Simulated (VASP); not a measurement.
# TlCl (Pm-3m) in VASP: a series of runs

Aim: see how the results for TlCl move with the level of theory and the settings. Levels: PBE, r2SCAN. Tasks: single point.

Program: VASP 6.6.1. These are calculated values, not measurements. Logs are shortened: lines on timing, memory, paths and dates and some standing lists are left out, and cuts for length are marked.

**1. The cell of the first run**

It takes space group Pm-3m (No. 221, cubic). Conventional cell: a = 3.834 Å, b = 3.834 Å, c = 3.834 Å, α = 90.00°, β = 90.00°, γ = 90.00°. Tl (site symmetry m-3m) has 8 Cl at 3.32 Å and 6 Tl at 3.83 Å within 4.4 Å. Cl (site symmetry m-3m) has 8 Tl at 3.32 Å and 6 Cl at 3.83 Å within 4.4 Å.

**2. Single point, PBE**

Input file INCAR:

```
ALGO     = Normal         # electronic algorithm
EDIFF    = 1E-6           # SCF threshold, eV
ENCUT    = 500            # plane-wave cutoff, eV
GGA      = PE             # functional
GGA_COMPAT= False        
ISIF     = 2              # what is computed and relaxed
ISMEAR   = -1             # smearing method
LASPH    = True           # aspherical terms in the spheres
LCHARG   = False          # write CHGCAR
LREAL    = False          # projectors in reciprocal space
LWAVE    = False          # write WAVECAR
NBANDS   = 17             # bands
NELM     = 120            # most SCF steps
PREC     = Accurate       # precision mode
SIGMA    = 0.05           # smearing width, eV
```

Input file KPOINTS:

```
k-points
0
Gamma
  6 6 6
```

Input file POSCAR:

```
TlCl
1.0
    3.8340000000      0.0000000000      0.0000000000
    0.0000000000      3.8340000000      0.0000000000
    0.0000000000      0.0000000000      3.8340000000
Tl Cl
1 1
Direct
    0.0000000000      0.0000000000      0.0000000000
    0.5000000000      0.5000000000      0.5000000000
```

Potentials or basis: VASP PAW PBE potentials, release 64 (Tl_d, Cl).

On the command line:

```sh
> cat potpaw_PBE.64/Tl_d/POTCAR potpaw_PBE.64/Cl/POTCAR > POTCAR
> mpirun -np 1 vasp_std > vasp.out
```

OUTCAR:

```text
EDIFF = 1E-6
   ENCUT = 500
   GGA = PE
   ISIF = 2
   ISMEAR = -1
   LASPH = True
   LREAL = False
   NELM = 120
   PREC = Accurate

 ion  position               nearest neighbor table
   1  0.000  0.000  0.000-   2 3.32   2 3.32   2 3.32   2 3.32   2 3.32   2 3.32   2 3.32   2 3.32

   2  0.500  0.500  0.500-   1 3.32   1 3.32   1 3.32   1 3.32   1 3.32   1 3.32   1 3.32   1 3.32

  LATTYP: Found a simple cubic cell.
 ALAT       =     3.8340000000

  Lattice vectors:

 A1 = (   3.8340000000,   0.0000000000,   0.0000000000)
 A2 = (   0.0000000000,   3.8340000000,   0.0000000000)
 A3 = (   0.0000000000,   0.0000000000,   3.8340000000)

Analysis of symmetry for initial positions (statically):
=====================================================================
 Subroutine PRICEL returns:
 Original cell was already a primitive cell.

 Routine SETGRP: Setting up the symmetry group for a
 simple cubic supercell.

 Subroutine GETGRP returns: Found 48 space group operations
 (whereof 48 operations were pure point group operations)
 out of a pool of 48 trial point group operations.

The static configuration has the point symmetry O_h .

Analysis of symmetry for dynamics (positions and initial velocities):
=====================================================================
 Subroutine PRICEL returns:
 Original cell was already a primitive cell.

 Routine SETGRP: Setting up the symmetry group for a
 simple cubic supercell.

 Subroutine GETGRP returns: Found 48 space group operations
 (whereof 48 operations were pure point group operations)
 out of a pool of 48 trial point group operations.

The dynamic configuration has the point symmetry O_h .

 Subroutine INISYM returns: Found 48 space group operations
 (whereof 48 operations are pure point group operations),
 and found     1 'primitive' translations

----------------------------------------------------------------------------------------

                                     Primitive cell

  volume of cell :      56.3581

  direct lattice vectors                    reciprocal lattice vectors
     3.834000000  0.000000000  0.000000000     0.260824204  0.000000000  0.000000000
     0.000000000  3.834000000  0.000000000     0.000000000  0.260824204  0.000000000
     0.000000000  0.000000000  3.834000000     0.000000000  0.000000000  0.260824204

[... 74 lines left out ...]
   LSORBIT =      F    spin-orbit coupling
   LASPH  =      T    aspherical Exc in radial PAW
   ENCUT  =  500.0 eV  36.75 Ry    6.06 a.u.   6.99  6.99  6.99*2*pi/ulx,y,z
   NELM   =    120;   NELMIN=  2; NELMDL= -5     # of ELM steps
   EDIFF  = 0.1E-05   stopping-criterion for ELM
   LREAL  =      F    real-space projection
   EDIFFG = 0.1E-04   stopping-criterion for IOM
   NSW    =      0    number of steps for IOM
   IBRION =     -1    ionic relax: 0-MD 1-quasi-New 2-CG
   NFREE  =      0    steps in history (QN), initial steepest desc. (CG)
   ISIF   =      2    stress and relaxation
   ISYM   =      2    0-nonsym 1-usesym 2-fastsym
   POTIM  = 0.5000    time-step for ionic-motion
   TEBEG  =    0.0;   TEEND  =   0.0 temperature during run
   PSTRESS=    0.0 pullay stress
   NELECT =      20.0000    total number of electrons
   NUPDOWN=      -1.0000    fix difference up-down
   EMIN   =  10.00;   EMAX   =-10.00  energy-range for DOS
   EFERMI =   0.00;   METHOD = LEGACY
   ISMEAR =    -1;   SIGMA  =   0.05  broadening in eV -4-tet -1-fermi 0-gaus
   EFERMI_NEDOS =   21; number of points for ismear=-14 and -15
   IALGO  =     38    algorithm
   IMIX   =      4    mixing-type and parameters
     AMIX     =   0.40;   BMIX     =  1.00
     AMIX_MAG =   1.60;   BMIX_MAG =  1.00
  volume/ion in A,a.u.               =      28.18       190.16
  Fermi-wavevector in a.u.,A,eV,Ry     =   1.159043  2.190273 18.277790  1.343380
  Thomas-Fermi vector in A             =   2.295639
   LORBIT       =      0    0 simple, 1 ext, 2 COOP (PROOUT), +10 PAW based schemes
   GGA     = PE    functional components
   LHFCALC =     F    Hartree Fock is set to
   AEXX    =    0.0000 exact exchange contribution
   IVDW    =     0    specifies the selected vdW correction
   LEPSILON=     F    determine dielectric tensor
   LRPA    =     F    only Hartree local field effects (RPA)
 non-spin polarized calculation
  energy-cutoff  :      500.00
  volume of cell :       56.36
 maximum number of plane-waves:      1472
 NGX is ok and might be reduce to    28
   NGX = 13   NGY = 13   NGZ = 13

 number of electron      19.9999993 magnetization

 Free energy of the ion-electron system (eV)
  ---------------------------------------------------
  ext. energy  EPLUGINS =         0.00000000
  ---------------------------------------------------
  free energy    TOTEN  =        -6.00408376 eV

  energy without entropy =       -6.00408376  energy(sigma->0) =       -6.00408376

 E-fermi :   3.7776     XC(G=0):  -9.1384

 val. band max:        2.7176345366   @ k =   0.5000   0.0000   0.0000
 cond. band min:       4.7995567319   @ k =   0.5000   0.0000   0.0000
 fundamental gap:      2.0819221952
 Fermi energy:         3.7775671813

 k-point     1 :       0.0000    0.0000    0.0000
  band No.  band energies     occupation
      1     -11.0643      2.00000
      2      -7.2195      2.00000
      3      -7.2195      2.00000
      4      -6.9744      2.00000
      5      -6.9744      2.00000
      6      -6.9744      2.00000
[... 377 lines left out ...]
      4      -7.1563      2.00000
      5      -6.9044      2.00000
      6      -6.9044      2.00000
[... 9 lines left out ...]
     16      15.5683      0.00000
     17      19.7491      0.00000

------------------------ aborting loop because EDIFF is reached ----------------------------------------

  FORCE on cell =-STRESS in cart. coord.  units (eV):
  Direction    XX          YY          ZZ          XY          YZ          ZX
  --------------------------------------------------------------------------------------
  -------------------------------------------------------------------------------------
  Total        0.4297393      0.4297393      0.4297393      0.0000000      0.0000000      0.0000000
  in kB       12.2168529     12.2168529     12.2168529      0.0000000      0.0000000      0.0000000
  external PRESSURE =      12.2168529 kB  Pullay stress =       0.0000000 kB

 VOLUME and BASIS-vectors are now :
 -----------------------------------------------------------------------------
  energy-cutoff  :      500.00
  volume of cell :       56.36
      direct lattice vectors                 reciprocal lattice vectors
     3.834000000  0.000000000  0.000000000     0.260824204  0.000000000  0.000000000
     0.000000000  3.834000000  0.000000000     0.000000000  0.260824204  0.000000000
     0.000000000  0.000000000  3.834000000     0.000000000  0.000000000  0.260824204

 POSITION                                       TOTAL-FORCE (eV/Angst)
 -----------------------------------------------------------------------------------
      0.00000      0.00000      0.00000         0.000000      0.000000      0.000000
      1.91700      1.91700      1.91700         0.000000      0.000000      0.000000
 -----------------------------------------------------------------------------------
    total drift:                               -0.000000      0.000000      0.000000

  FREE ENERGIE OF THE ION-ELECTRON SYSTEM (eV)
  ---------------------------------------------------
  free  energy   TOTEN  =        -6.0040837594 eV

  energy  without entropy=       -6.0040837594  energy(sigma->0) =       -6.00408376
```

Wall time 12 s (1 thread of Intel Xeon Platinum 8488C (Sapphire Rapids), shared host); peak memory 0.16 GiB.

What came out:

- Free energy: -6.0041 eV
- Pressure: 1.2 GPa
- Band gap on the k mesh: 2.08 eV

Levels at points of the mesh, in eV from the valence-band top:
| k point | band 8 | band 9 | band 10 | band 11 | band 12 | band 13 |
| --- | --- | --- | --- | --- | --- | --- |
| (0.00, 0.00, 0.00) | -1.53 | -1.53 | -1.53 | 7.82 | 7.82 | 7.82 |
| (0.50, 0.00, 0.00) | -1.10 | -1.10 | 0.00 | 2.08 | 6.57 | 6.57 |
| (0.50, 0.50, 0.00) | -2.99 | -2.99 | -1.05 | 4.89 | 4.89 | 8.44 |
| (0.50, 0.50, 0.50) | -2.02 | -2.02 | -2.02 | 2.54 | 2.54 | 2.54 |

Caveat: spin-orbit coupling is left out, which moves the levels of the heavy elements. Expect the measured gap to be larger: semilocal functionals such as PBE lack the derivative discontinuity.

**3. Single point, r2SCAN (26.49 Å³/atom)**

This run uses another cell than the first one, of 26.49 Å³/atom.

Input file POSCAR:

```
TlCl
1.0
    3.7557331408      0.0000000000      0.0000000000
    0.0000000000      3.7557331408      0.0000000000
    0.0000000000      0.0000000000      3.7557331408
Tl Cl
1 1
Direct
    0.0000000000      0.0000000000      0.0000000000
    0.5000000000      0.5000000000      0.5000000000
```

Input file INCAR.step1:

```
SYSTEM = TlCl
  PREC = Accurate
  ENCUT = 550
  ISMEAR = -1
  SIGMA = 0.05
  LREAL = .False.
  LASPH = .True.
  NELM = 120
  NBANDS = 17
  GGA = PE
  ALGO = Normal
  EDIFF = 1E-5
  LWAVE = .True.
  LCHARG = .False.
  GGA_COMPAT = .False.
```

Input file INCAR.step2:

```
SYSTEM = TlCl
  PREC = Accurate
  ENCUT = 550
  EDIFF = 1E-6
  ISMEAR = -1
  SIGMA = 0.05
  LREAL = .False.
  LASPH = .True.
  NELM = 120
  ALGO = Normal
  ISIF = 2
  LWAVE = .False.
  LCHARG = .False.
  METAGGA = R2SCAN
  LMIXTAU = .True.
  NBANDS = 17
  ISTART = 1
  GGA_COMPAT = .False.
```

Input file KPOINTS:

```
Automatic mesh
0
Gamma
  7 7 7
  0 0 0
```

Potentials or basis: VASP PAW PBE potentials, release 64 (Tl_d, Cl).

On the command line:

```sh
> cat potpaw_PBE.64/Tl_d/POTCAR potpaw_PBE.64/Cl/POTCAR > POTCAR
> cp INCAR.step1 INCAR
> mpirun -np 1 vasp_std > vasp.out
> cp INCAR.step2 INCAR
> mpirun -np 1 vasp_std > vasp.out
```

OUTCAR:

```text
SYSTEM = TlCl
   PREC = Accurate
   ENCUT = 550
   EDIFF = 1E-6
   ISMEAR = -1
   LREAL = .False.
   LASPH = .True.
   NELM = 120
   ISIF = 2
   METAGGA = R2SCAN
   ISTART = 1

 ion  position               nearest neighbor table
   1  0.000  0.000  0.000-   2 3.25   2 3.25   2 3.25   2 3.25   2 3.25   2 3.25   2 3.25   2 3.25

   2  0.500  0.500  0.500-   1 3.25   1 3.25   1 3.25   1 3.25   1 3.25   1 3.25   1 3.25   1 3.25

  LATTYP: Found a simple cubic cell.
 ALAT       =     3.7557331408

  Lattice vectors:

 A1 = (   3.7557331408,   0.0000000000,   0.0000000000)
 A2 = (   0.0000000000,   3.7557331408,   0.0000000000)
 A3 = (   0.0000000000,   0.0000000000,   3.7557331408)

Analysis of symmetry for initial positions (statically):
=====================================================================
 Subroutine PRICEL returns:
 Original cell was already a primitive cell.

 Routine SETGRP: Setting up the symmetry group for a
 simple cubic supercell.

 Subroutine GETGRP returns: Found 48 space group operations
 (whereof 48 operations were pure point group operations)
 out of a pool of 48 trial point group operations.

The static configuration has the point symmetry O_h .

Analysis of symmetry for dynamics (positions and initial velocities):
=====================================================================
 Subroutine PRICEL returns:
 Original cell was already a primitive cell.

 Routine SETGRP: Setting up the symmetry group for a
 simple cubic supercell.

 Subroutine GETGRP returns: Found 48 space group operations
 (whereof 48 operations were pure point group operations)
 out of a pool of 48 trial point group operations.

The dynamic configuration has the point symmetry O_h .

 Subroutine INISYM returns: Found 48 space group operations
[... 106 lines left out ...]
   EFERMI =   0.00;   METHOD = LEGACY
   ISMEAR =    -1;   SIGMA  =   0.05  broadening in eV -4-tet -1-fermi 0-gaus
   EFERMI_NEDOS =   21; number of points for ismear=-14 and -15
   IALGO  =     38    algorithm
   IMIX   =      4    mixing-type and parameters
     AMIX     =   0.40;   BMIX     =  1.00
     AMIX_MAG =   1.60;   BMIX_MAG =  1.00
  volume/ion in A,a.u.               =      26.49       178.75
  Fermi-wavevector in a.u.,A,eV,Ry     =   1.183196  2.235917 19.047521  1.399953
  Thomas-Fermi vector in A             =   2.319435
   LORBIT       =      0    0 simple, 1 ext, 2 COOP (PROOUT), +10 PAW based schemes
   METAGGA = R2SCAN    functional components
   LHFCALC =     F    Hartree Fock is set to
   AEXX    =    0.0000 exact exchange contribution
   IVDW    =     0    specifies the selected vdW correction
   LEPSILON=     F    determine dielectric tensor
   LRPA    =     F    only Hartree local field effects (RPA)
 non-spin polarized calculation
  energy-cutoff  :      550.00
  volume of cell :       52.98
 maximum number of plane-waves:      1562
 NGX is ok and might be reduce to    30
   NGX = 15   NGY = 15   NGZ = 15

 number of electron      20.0000002 magnetization

 Free energy of the ion-electron system (eV)
  ---------------------------------------------------
  ext. energy  EPLUGINS =         0.00000000
  ---------------------------------------------------
  free energy    TOTEN  =       -61.52688203 eV

  energy without entropy =      -61.52688203  energy(sigma->0) =      -61.52688203

 E-fermi :   4.0627     XC(G=0):  -9.9491

 val. band max:        2.9746509452   @ k =   0.4286   0.0000   0.0000
 cond. band min:       5.8286476985   @ k =   0.4286   0.0000   0.0000
 fundamental gap:      2.8539967533
 Fermi energy:         4.0626685539

 k-point     1 :       0.0000    0.0000    0.0000
  band No.  band energies     occupation
      1     -11.6727      2.00000
      2      -7.2780      2.00000
      3      -7.2780      2.00000
      4      -6.9803      2.00000
      5      -6.9803      2.00000
      6      -6.9803      2.00000
[... 377 lines left out ...]
      4      -7.1621      2.00000
      5      -6.9175      2.00000
      6      -6.9175      2.00000
[... 9 lines left out ...]
     16      16.7738      0.00000
     17      21.2463      0.00000

------------------------ aborting loop because EDIFF is reached ----------------------------------------

  FORCE on cell =-STRESS in cart. coord.  units (eV):
  Direction    XX          YY          ZZ          XY          YZ          ZX
  --------------------------------------------------------------------------------------
  -------------------------------------------------------------------------------------
  Total        0.6964082      0.6964082      0.6964082     -0.0000000      0.0000000      0.0000000
  in kB       21.0615485     21.0615485     21.0615485     -0.0000000      0.0000000      0.0000000
  external PRESSURE =      21.0615485 kB  Pullay stress =       0.0000000 kB

 VOLUME and BASIS-vectors are now :
 -----------------------------------------------------------------------------
  energy-cutoff  :      550.00
  volume of cell :       52.98
      direct lattice vectors                 reciprocal lattice vectors
     3.755733141  0.000000000  0.000000000     0.266259599  0.000000000  0.000000000
     0.000000000  3.755733141  0.000000000     0.000000000  0.266259599  0.000000000
     0.000000000  0.000000000  3.755733141     0.000000000  0.000000000  0.266259599

 POSITION                                       TOTAL-FORCE (eV/Angst)
 -----------------------------------------------------------------------------------
      0.00000      0.00000      0.00000         0.000000      0.000000      0.000000
      1.87787      1.87787      1.87787         0.000000      0.000000      0.000000
 -----------------------------------------------------------------------------------
    total drift:                                0.000000     -0.000000     -0.000000

  FREE ENERGIE OF THE ION-ELECTRON SYSTEM (eV)
  ---------------------------------------------------
  free  energy   TOTEN  =       -61.5268820320 eV

  energy  without entropy=      -61.5268820320  energy(sigma->0) =      -61.52688203
```

OUTCAR.step1:

```text
SYSTEM = TlCl
   PREC = Accurate
   ENCUT = 550
   ISMEAR = -1
   LREAL = .False.
   LASPH = .True.
[... 615 lines left out ...]
      0.00000      0.00000      0.00000         0.000000      0.000000      0.000000
      1.87787      1.87787      1.87787         0.000000      0.000000      0.000000
 -----------------------------------------------------------------------------------
    total drift:                                0.000000     -0.000000     -0.000000

  FREE ENERGIE OF THE ION-ELECTRON SYSTEM (eV)
  ---------------------------------------------------
  free  energy   TOTEN  =        -5.9571059622 eV

  energy  without entropy=       -5.9571059622  energy(sigma->0) =       -5.95710596
```

It took 53 s on 1 thread of Intel Xeon Platinum 8488C (Sapphire Rapids), shared host; peak memory 0.18 GiB.

Results:

* Free energy: -61.5269 eV
* Pressure: 2.1 GPa
* Band gap on the k mesh: 2.85 eV

Levels at points of the mesh, in eV from the valence-band top:
```tsv
k point	band 7	band 8	band 9	band 10	band 11	band 12	band 13	band 14
(0.00, 0.00, 0.00)	-4.48	-1.74	-1.74	-1.74	8.39	8.39	8.78	8.78
```

Caveat: the PAW data sets were made with another functional, which shifts forces and pressure a little; spin-orbit coupling is left out, which moves the levels of the heavy elements; an odd mesh through Γ misses points on the zone boundary, where band edges can lie.
